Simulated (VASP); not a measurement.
# Sn2F (Pnnm) in VASP: a series of runs

Sn2F is run at these levels: PBE; tasks: single point.

All numbers are computed with VASP 6.6.1; they aren't measurements. Logs are shortened: lines on timing, memory, paths and dates and some standing lists are left out, and cuts for length are marked.

## (1) The cell of the first run

The structure is orthorhombic, space group Pnnm (No. 58). The conventional cell has a = 6.250 Å, b = 7.853 Å, c = 2.929 Å, α = 90.00°, β = 90.00°, γ = 90.00°. Within 3.0 Å of Sn (site symmetry m) lie 1 F at 2.25 Å and 2 Sn at 2.93 Å. Within 3.0 Å of F (site symmetry 2/m) lie 2 Sn at 2.25 Å and 2 F at 2.93 Å.

## (2) Single point, PBE

INCAR

```
PREC = Accurate
ENCUT = 520
EDIFF = 1E-7
ISMEAR = 0
SIGMA = 0.1
LREAL = F
LASPH = T
NELM = 100
ALGO = Normal
ISIF = 2
LWAVE = F
LCHARG = F
GGA = PE
NBANDS = 44
```

KPOINTS

```
Automatic mesh
0
Gamma
  4 4 4
```

POSCAR

```
Sn2F
1.0
    6.2500457536      0.0000000000      0.0000000000
    0.0000000000      7.8525707497      0.0000000000
    0.0000000000      0.0000000000      2.9287882383
Sn F
4 2
Direct
    0.4669231770      0.7850535433      0.5000000000
    0.9669231770      0.7149464567      0.0000000000
    0.5330768230      0.2149464567      0.5000000000
    0.0330768230      0.2850535433      0.0000000000
    0.5000000000      0.5000000000      0.5000000000
    0.0000000000      0.0000000000      0.0000000000
```

Potentials or basis: VASP PAW PBE potentials, release 64 (Sn_d, F).

Command:

```console
cat potpaw_PBE.64/Sn_d/POTCAR potpaw_PBE.64/F/POTCAR > POTCAR
mpirun -np 1 vasp_std > vasp.out
```

OUTCAR:

```text
PREC = Accurate
   ENCUT = 520
   EDIFF = 1E-7
   ISMEAR = 0
   LREAL = F
   LASPH = T
   NELM = 100
   ISIF = 2
   GGA = PE

 ion  position               nearest neighbor table
   1  0.467  0.785  0.500-   5 2.25   3 3.40   2 3.49   2 3.49   2 3.49   2 3.49
   2  0.967  0.715  0.000-   6 2.25   4 3.40   1 3.49   1 3.49   1 3.49   1 3.49
   3  0.533  0.215  0.500-   5 2.25   1 3.40   4 3.49   4 3.49   4 3.49   4 3.49
   4  0.033  0.285  0.000-   6 2.25   2 3.40   3 3.49   3 3.49   3 3.49   3 3.49
   5  0.500  0.500  0.500-   1 2.25   3 2.25
   6  0.000  0.000  0.000-   2 2.25   4 2.25

  LATTYP: Found a simple orthorhombic cell.
 ALAT       =     2.9287882383
 B/A-ratio  =     2.1340039788
 C/A-ratio  =     2.6811671281

  Lattice vectors:

 A1 = (   0.0000000000,   0.0000000000,   2.9287882383)
 A2 = (   6.2500457536,   0.0000000000,   0.0000000000)
 A3 = (   0.0000000000,   7.8525707497,   0.0000000000)

Analysis of symmetry for initial positions (statically):
=====================================================================
 Subroutine PRICEL returns:
 Original cell was already a primitive cell.

 Routine SETGRP: Setting up the symmetry group for a
 simple orthorhombic supercell.

 Subroutine GETGRP returns: Found  8 space group operations
 (whereof  4 operations were pure point group operations)
 out of a pool of  8 trial point group operations.

The static configuration has the point symmetry C_2h.
 The point group associated with its full space group is D_2h.

Analysis of symmetry for dynamics (positions and initial velocities):
=====================================================================
 Subroutine PRICEL returns:
 Original cell was already a primitive cell.

 Routine SETGRP: Setting up the symmetry group for a
 simple orthorhombic supercell.

 Subroutine GETGRP returns: Found  8 space group operations
 (whereof  4 operations were pure point group operations)
 out of a pool of  8 trial point group operations.

The dynamic configuration has the point symmetry C_2h.
 The point group associated with its full space group is D_2h.

 Subroutine INISYM returns: Found  8 space group operations
 (whereof  4 operations are pure point group operations),
 and found     1 'primitive' translations

----------------------------------------------------------------------------------------

                                     Primitive cell

  volume of cell :     143.7418

  direct lattice vectors                    reciprocal lattice vectors
     6.250045754  0.000000000  0.000000000     0.159998829  0.000000000  0.000000000
     0.000000000  7.852570750  0.000000000     0.000000000  0.127346831  0.000000000
     0.000000000  0.000000000  2.928788238     0.000000000  0.000000000  0.341438137

  length of vectors
     6.250045754  7.852570750  2.928788238     0.159998829  0.127346831  0.341438137

  position of ions in fractional coordinates (direct lattice)
     0.466923177  0.785053543  0.500000000
     0.966923177  0.714946457  0.000000000
     0.533076823  0.214946457  0.500000000
     0.033076823  0.285053543  0.000000000
     0.500000000  0.500000000  0.500000000
     0.000000000  0.000000000  0.000000000

  ion indices of the primitive-cell ions
   primitive index   ion index
                 1           1
                 2           2
                 3           3
                 4           4
                 5           5
                 6           6

----------------------------------------------------------------------------------------

 KPOINTS: Automatic mesh

Automatic generation of k-mesh.
 Grid dimensions read from file:
 generate k-points for:    4    4    4

 Generating k-lattice:

  Cartesian coordinates                     Fractional coordinates (reciprocal lattice)
     0.039999707  0.000000000  0.000000000     0.250000000  0.000000000  0.000000000
     0.000000000  0.031836708  0.000000000     0.000000000  0.250000000  0.000000000
     0.000000000  0.000000000  0.085359534     0.000000000  0.000000000  0.250000000

  Length of vectors
     0.039999707  0.031836708  0.085359534

  Shift w.r.t. Gamma in fractional coordinates (k-lattice)
     0.000000000  0.000000000  0.000000000

 Subroutine IBZKPT returns following result:
 ===========================================

 Found     27 irreducible k-points:

 Following reciprocal coordinates:
            Coordinates               Weight
  0.000000  0.000000  0.000000      1.000000
  0.250000  0.000000  0.000000      2.000000
  0.500000  0.000000  0.000000      1.000000
  0.000000  0.250000  0.000000      2.000000
  0.250000  0.250000  0.000000      4.000000
  0.500000  0.250000  0.000000      2.000000
[... 16 lines left out ...]
  0.250000  0.250000  0.500000      4.000000
  0.500000  0.250000  0.500000      2.000000
 [... further k-points ...]
   k-points           NKPTS =     27   k-points in BZ     NKDIM =     27   number of bands    NBANDS=     44
   number of dos      NEDOS =    301   number of ions     NIONS =      6
   total plane-waves  NPLWV =  69120
   dimension x,y,z NGX =    48 NGY =   60 NGZ =   24
   dimension x,y,z NGXF=    96 NGYF=  120 NGZF=   48
   ions per type =               4   2
   NGX,Y,Z   is equivalent  to a cutoff of  12.77, 12.70, 13.62 a.u.
   NGXF,Y,Z  is equivalent  to a cutoff of  25.54, 25.41, 27.25 a.u.
 SYSTEM =  unknown system
   PREC   = accura    normal or accurate (medium, high low for compatibility)
   ISTART =      0    job   : 0-new  1-cont  2-samecut
   ICHARG =      2    charge: 1-file 2-atom 10-const
   ISPIN  =      1    spin polarized calculation?
   LNONCOLLINEAR =      F non collinear calculations
   LSORBIT =      F    spin-orbit coupling
   LASPH  =      T    aspherical Exc in radial PAW
   ENCUT  =  520.0 eV  38.22 Ry    6.18 a.u.  11.62 14.60  5.45*2*pi/ulx,y,z
   NELM   =    100;   NELMIN=  2; NELMDL= -5     # of ELM steps
   EDIFF  = 0.1E-06   stopping-criterion for ELM
   LREAL  =      F    real-space projection
   EDIFFG = 0.1E-05   stopping-criterion for IOM
   NSW    =      0    number of steps for IOM
   IBRION =     -1    ionic relax: 0-MD 1-quasi-New 2-CG
   NFREE  =      0    steps in history (QN), initial steepest desc. (CG)
   ISIF   =      2    stress and relaxation
   ISYM   =      2    0-nonsym 1-usesym 2-fastsym
   POTIM  = 0.5000    time-step for ionic-motion
   TEBEG  =    0.0;   TEEND  =   0.0 temperature during run
   PSTRESS=    0.0 pullay stress
   NELECT =      70.0000    total number of electrons
   NUPDOWN=      -1.0000    fix difference up-down
   EMIN   =  10.00;   EMAX   =-10.00  energy-range for DOS
   EFERMI =   0.00;   METHOD = LEGACY
   ISMEAR =     0;   SIGMA  =   0.10  broadening in eV -4-tet -1-fermi 0-gaus
   EFERMI_NEDOS =   21; number of points for ismear=-14 and -15
   IALGO  =     38    algorithm
   IMIX   =      4    mixing-type and parameters
     AMIX     =   0.40;   BMIX     =  1.00
     AMIX_MAG =   1.60;   BMIX_MAG =  1.00
  volume/ion in A,a.u.               =      23.96       161.67
  Fermi-wavevector in a.u.,A,eV,Ry     =   1.287992  2.433952 22.571023  1.658923
  Thomas-Fermi vector in A             =   2.419973
   LORBIT       =      0    0 simple, 1 ext, 2 COOP (PROOUT), +10 PAW based schemes
   GGA     = PE    functional components
   LHFCALC =     F    Hartree Fock is set to
   AEXX    =    0.0000 exact exchange contribution
   IVDW    =     0    specifies the selected vdW correction
   LEPSILON=     F    determine dielectric tensor
   LRPA    =     F    only Hartree local field effects (RPA)
 non-spin polarized calculation
 Gauss-broadening in eV      SIGMA  =   0.10
  energy-cutoff  :      520.00
  volume of cell :      143.74
 maximum number of plane-waves:      3896
 NGX is ok and might be reduce to    48

 number of electron      69.9999971 magnetization

 Free energy of the ion-electron system (eV)
  ---------------------------------------------------
  ext. energy  EPLUGINS =         0.00000000
  ---------------------------------------------------
  free energy    TOTEN  =       -24.65611476 eV

  energy without entropy =      -24.65157938  energy(sigma->0) =      -24.65384707

 E-fermi :   6.1023     XC(G=0):  -9.5621

 val. band max:        5.9660810357   @ k =   0.0000   0.2500   0.0000
 cond. band min:       6.1049469331   @ k =   0.0000   0.2500   0.2500
 fundamental gap:      0.1388658975
 Fermi energy:         6.1023396682

 k-point     1 :       0.0000    0.0000    0.0000
  band No.  band energies     occupation
      1     -17.9396      2.00000
      2     -17.9386      2.00000
      3     -16.1715      2.00000
      4     -16.1525      2.00000
      5     -16.1457      2.00000
      6     -16.1275      2.00000
[... 36 lines left out ...]
     43      13.5668      0.00000
     44      13.9869      0.00000

 k-point     2 :       0.2500    0.0000    0.0000
  band No.  band energies     occupation
      1     -17.9396      2.00000
      2     -17.9386      2.00000
      3     -16.1687      2.00000
      4     -16.1553      2.00000
      5     -16.1430      2.00000
      6     -16.1301      2.00000
[... 36 lines left out ...]
     43      13.6866      0.00000
     44      14.0482      0.00000

 k-point     3 :       0.5000    0.0000    0.0000
  band No.  band energies     occupation
      1     -17.9391      2.00000
      2     -17.9391      2.00000
      3     -16.1620      2.00000
      4     -16.1620      2.00000
      5     -16.1364      2.00000
      6     -16.1364      2.00000
[... 36 lines left out ...]
     43      14.3005      0.00000
     44      14.3005      0.00000

 k-point     4 :       0.0000    0.2500    0.0000
  band No.  band energies     occupation
      1     -17.9375      2.00000
      2     -17.9367      2.00000
      3     -16.1766      2.00000
      4     -16.1684      2.00000
      5     -16.1348      2.00000
      6     -16.1269      2.00000
[... 882 lines left out ...]
     43      11.2141      0.00000
     44      11.2141      0.00000

 k-point    23 :       0.2500    0.2500    0.5000
  band No.  band energies     occupation
      1     -17.7861      2.00000
      2     -17.7860      2.00000
      3     -15.9902      2.00000
      4     -15.9900      2.00000
      5     -15.9844      2.00000
      6     -15.9822      2.00000
[... 36 lines left out ...]
     43      11.2215      0.00000
     44      11.4915      0.00000

 k-point    24 :       0.5000    0.2500    0.5000
  band No.  band energies     occupation
      1     -17.7860      2.00000
      2     -17.7860      2.00000
      3     -15.9940      2.00000
      4     -15.9940      2.00000
      5     -15.9879      2.00000
      6     -15.9879      2.00000
[... 36 lines left out ...]
     43      11.4888      0.00000
     44      11.4888      0.00000

 [... further k-points ...]
[... 5 lines left out ...]
  --------------------------------------------------------------------------------------
  -------------------------------------------------------------------------------------
  Total       -0.0871410     -0.0093747     -0.1271122      0.0000000      0.0000000      0.0000000
  in kB       -0.9712928     -0.1044922     -1.4168205      0.0000000      0.0000000      0.0000000
  external PRESSURE =      -0.8308685 kB  Pullay stress =       0.0000000 kB

 VOLUME and BASIS-vectors are now :
 -----------------------------------------------------------------------------
  energy-cutoff  :      520.00
  volume of cell :      143.74
      direct lattice vectors                 reciprocal lattice vectors
     6.250045754  0.000000000  0.000000000     0.159998829  0.000000000  0.000000000
     0.000000000  7.852570750  0.000000000     0.000000000  0.127346831  0.000000000
     0.000000000  0.000000000  2.928788238     0.000000000  0.000000000  0.341438137

 POSITION                                       TOTAL-FORCE (eV/Angst)
 -----------------------------------------------------------------------------------
      2.91829      6.16469      1.46439         0.003982      0.028063      0.000000
      6.04331      5.61417      0.00000         0.003982     -0.028063      0.000000
      3.33175      1.68788      1.46439        -0.003982     -0.028063      0.000000
      0.20673      2.23840      0.00000        -0.003982      0.028063      0.000000
      3.12502      3.92629      1.46439         0.000000      0.000000      0.000000
      0.00000      0.00000      0.00000         0.000000      0.000000      0.000000
 -----------------------------------------------------------------------------------
    total drift:                               -0.000000     -0.000000     -0.000000

  FREE ENERGIE OF THE ION-ELECTRON SYSTEM (eV)
  ---------------------------------------------------
  free  energy   TOTEN  =       -24.6561147579 eV

  energy  without entropy=      -24.6515793806  energy(sigma->0) =      -24.65384707
```

Wall time 91 s (1 thread of AMD EPYC 9R45 (Zen 5), shared host); peak memory 0.28 GiB.

What came out:

```
Free energy            : -24.6561 eV
Pressure               : -0.1 GPa
Largest force          : 0.028 eV/Å
Band gap on the k mesh : zero (bands 35 and 36 overlap by 4.08 eV)
```

Forces in eV/Å, atoms in the order of the input:
```
Sn   0.004  0.028  0.000
Sn   0.004 -0.028  0.000
Sn  -0.004 -0.028  0.000
Sn  -0.004  0.028  0.000
F    0.000  0.000  0.000
F    0.000  0.000  0.000
```

Levels at points of the mesh, in eV from the Fermi level:
| k point | band 33 | band 34 | band 35 | band 36 | band 37 | band 38 | band 39 | band 40 |
| --- | --- | --- | --- | --- | --- | --- | --- | --- |
| (0.00, 0.00, 0.00) | -3.42 | -2.79 | -1.83 | -0.91 | 2.23 | 3.05 | 4.60 | 4.81 |
| (0.50, 0.00, 0.00) | -2.37 | -2.37 | 0.20 | 0.20 | 0.63 | 0.63 | 3.71 | 3.71 |
| (0.00, 0.50, 0.00) | -3.07 | -3.07 | 0.20 | 0.20 | 2.17 | 2.17 | 3.43 | 3.43 |
| (0.50, 0.50, 0.00) | -0.99 | -0.99 | -0.81 | -0.81 | 1.80 | 1.80 | 2.11 | 2.11 |
| (0.00, 0.00, 0.50) | -2.74 | -2.74 | -1.45 | -1.45 | 0.84 | 0.84 | 1.23 | 1.23 |
| (0.50, 0.00, 0.50) | -3.13 | -3.13 | -2.55 | -2.55 | 1.55 | 1.55 | 2.32 | 2.32 |
| (0.00, 0.50, 0.50) | -2.39 | -2.39 | -2.02 | -2.02 | 0.66 | 0.66 | 1.39 | 1.39 |
| (0.50, 0.50, 0.50) | -3.56 | -3.56 | -2.73 | -2.73 | 2.59 | 2.59 | 2.81 | 2.81 |

Caveat: the k points lie up to 0.54 Å⁻¹ apart, too coarse for converged energies and pressures of a metal; spin-orbit coupling is left out, which moves the levels of the heavy elements.

(Part 1 of 2 ends here.)

The gap in the log of VASP goes by the Fermi energy; the results here count the filled bands.